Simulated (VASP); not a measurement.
A run of VASP 6.6.1 is set up as follows.

INCAR

```
ALGO = Normal ; EDIFF = 1E-6
ENCUT = 500 ; GGA = PE
GGA_COMPAT = F ; ISIF = 2
ISMEAR = 0 ; LASPH = T
LCHARG = T ; LELF = T
LREAL = F ; LVHAR = T
LWAVE = F ; NBANDS = 26
NELM = 120 ; PREC = Accurate
SIGMA = 0.1
```

File KPOINTS:

```
k-points
0
Gamma
  6 6 2
```

File POSCAR:

```
Ca3S
1.0
    3.1856380300      0.0000000000      0.0000000000
   -1.5928190200      2.7588434600      0.0000000000
    0.0000000000      0.0000000000     10.5750135700
Ca S
3 1
Direct
    0.6666666700      0.3333333300      0.5000000000
    0.3333333300      0.6666666700      0.2463857700
    0.3333333300      0.6666666700      0.7536142300
    0.6666666700      0.3333333300      0.0000000000
```

Potentials or basis: VASP PAW PBE potentials, release 64 (Ca_sv, S).

The run is started by

```bash
$ cat potpaw_PBE.64/Ca_sv/POTCAR potpaw_PBE.64/S/POTCAR > POTCAR
$ mpirun -np 1 vasp_std > vasp.out
```

Question: Estimate the band gap on the k mesh.

Answer: Zero (bands 18 and 19 overlap by 1.27 eV).

Question: Predict the pressure.

Answer: 13.0 GPa.

Question: Predict the largest force.

Answer: 2.619 eV/Å.

Stress tensor (GPa, compression positive):
```
19.22  0.00  0.00
 0.00 19.22  0.00
 0.00  0.00  0.47
```

Caveat: the k points lie up to 0.38 Å⁻¹ apart, too coarse for converged energies and pressures of a metal; forces of over 1 eV/Å act on the atoms, so gaps and moduli don't describe the material at rest.

Timing: the PBE single point behind this (4 atoms in its input) took 25 s of wall time on one MPI rank of Intel Xeon 8481C. The host was shared with other jobs.
